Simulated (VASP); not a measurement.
TaGe2: single point with PBE

Sheet: TaGe2, a sheet with vacuum.

```
CELL_PARAMETERS angstrom
4.01733 0.00000 0.00000
-2.00866 3.47911 0.00000
0.00000 0.00000 18.00000
ATOMIC_POSITIONS crystal
Ta 0.00000 0.00000 0.50000
Ge 0.66667 0.33333 0.59507
Ge 0.33333 0.66667 0.40493
```

```json
{
  "Program": "VASP 6.6.1",
  "Task": "single point",
  "Functional": "PBE",
  "Potentials or basis": "VASP PAW PBE potentials, release 64 (Ta_pv, Ge_d)",
  "Cutoff": "410 eV",
  "k mesh": "6 × 6 × 1",
  "Occupations": "gaussian, width 0.1 eV",
  "Spin": "no spin polarisation"
}
```

The largest force is 1.944 eV/Å.

Forces on the atoms (eV/Å):
```
Ta   0.000  0.000  0.000
Ge   0.000  0.000 -1.944
Ge   0.000  0.000  1.944
```

Levels at points of the mesh, in eV from the Fermi level:
| k point | band 16 | band 17 | band 18 | band 19 | band 20 | band 21 | band 22 | band 23 |
| --- | --- | --- | --- | --- | --- | --- | --- | --- |
| (0.00, 0.00, 0.00) | -2.61 | -0.87 | -0.87 | 0.86 | 0.93 | 0.93 | 1.37 | 2.84 |
| (0.50, 0.00, 0.00) | -3.21 | -1.52 | -0.97 | -0.72 | 0.40 | 0.74 | 1.19 | 1.90 |

Run time: 40 s on 1 thread of Intel(R) Xeon(R) 6975P-C (Granite Rapids), with other jobs on the host, peak memory 0.29 GiB.

Caveat: spin-orbit coupling is left out, which moves the levels of the heavy elements.
